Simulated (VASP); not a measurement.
Wanted: the native input for a VASP 6.6.1 run.

| Quantity | Value |
| --- | --- |
| Task | single point |
| Functional | PBE |
| Potentials or basis | VASP PAW PBE potentials, release 64 (Fe) |
| Cutoff | 600 eV |
| k mesh | 2 × 2 × 2 |
| Occupations | fermi-dirac, width 0.272114 eV |
| Spin | non-collinear spin, typed start |
| Starting moments | [[0.0, 0.0, 2.0], [0.894, 0.0, 1.789]] μB |
| Dipole correction | no |
| Further INCAR settings | ALGO = Normal; EDIFF = 1e-06; NBANDS = 28 |

The structure of Fe lies in POSCAR:

```
Fe
1.0
    2.8574020000      0.0000000000      0.0000000000
    0.0000000000      2.8574020000      0.0000000000
    0.0000000000      0.0000000000      2.8574020000
Fe
2
Direct
    0.0000000000      0.0000000000      0.0000000000
    0.5200000000      0.5000000000      0.5000000000
```

One way to write it, as run:

INCAR

```
PREC     = Accurate       # precision mode
ENCUT    = 600            # plane-wave cutoff, eV
EDIFF    = 1E-6           # SCF threshold, eV
ISMEAR   = -1             # smearing method
SIGMA    = 0.27211386245988 # smearing width, eV
LREAL    = False          # projectors in reciprocal space
LASPH    = True           # aspherical terms in the spheres
NELM     = 200            # most SCF steps
ALGO     = Normal         # electronic algorithm
ISIF     = 2              # what is computed and relaxed
LWAVE    = False          # write WAVECAR
LCHARG   = False          # write CHGCAR
LNONCOLLINEAR= True           # non-collinear magnetism
MAGMOM   = 0 0 2 0.894 0 1.789 # initial moments
LORBIT   = 11             # projections on sites
LMAXMIX  = 4              # l up to which the mixer works
GGA      = PE             # functional
NBANDS   = 28             # bands
GGA_COMPAT= False
```

KPOINTS

```
Automatic mesh
0
Gamma
  2 2 2
```

Potentials or basis: VASP PAW PBE potentials, release 64 (Fe).

Run with:

```bash
$ cat potpaw_PBE.64/Fe/POTCAR > POTCAR
$ mpirun -np 1 vasp_ncl > vasp.out
```

Results of the run:

| Property | Result |
| --- | --- |
| Pressure | 9.4 GPa |
| Largest force | 0.211 eV/Å |
| Band gap on the k mesh | zero (bands 16 and 17 overlap by 0.69 eV) |
| Net moment | 4.04 μB per cell |
| Valence electrons inside the program's atomic spheres | Fe 7.24 |

Caveat: the k points lie up to 1.10 Å⁻¹ apart, too coarse for converged energies and pressures of a metal; so wide a smearing shifts energies and pressures.

Run time: 73 s on 1 thread of Intel Xeon 8481C, on a shared host, peak memory 0.2 GiB.
